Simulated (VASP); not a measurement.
Hf, 1 atom in the cell. Symmetry: Im-3m, No. 229, cubic system. Conventional cell: a = 3.545 Å, b = 3.545 Å, c = 3.545 Å, α = 90.00°, β = 90.00°, γ = 90.00°. Within 4.0 Å of Hf (site symmetry m-3m) lie 14 Hf at 3.07 to 3.54 Å. This isn't the form of Hf at room conditions, which is hcp.

```yaml
Program: VASP 6.6.1
Task: single point
Functional: PBE
Potentials_or_basis: VASP PAW PBE potentials, release 64 (Hf_pv)
Cutoff: 500 eV
k_mesh: 22 × 22 × 22
Occupations: gaussian, width 0.1 eV
Spin: no spin polarisation
Dipole_correction: no
Further_INCAR_settings: ALGO = Normal; EDIFF = 1e-06; NBANDS = 11
```

Potentials or basis: VASP PAW PBE potentials, release 64 (Hf_pv).

Launch:

```bash
$ cat potpaw_PBE.64/Hf_pv/POTCAR > POTCAR
$ mpirun -np 1 vasp_std > vasp.out
```

Hardware: 1 thread of Intel Xeon 8481C, on a shared host.

**Question.** Estimate the wall time of this run.

**Answer.** Wall time 44 s on 1 thread of Intel Xeon 8481C, with other jobs on the host, peak memory 0.2 GiB. Counts: scf iterations 11, k points 328.
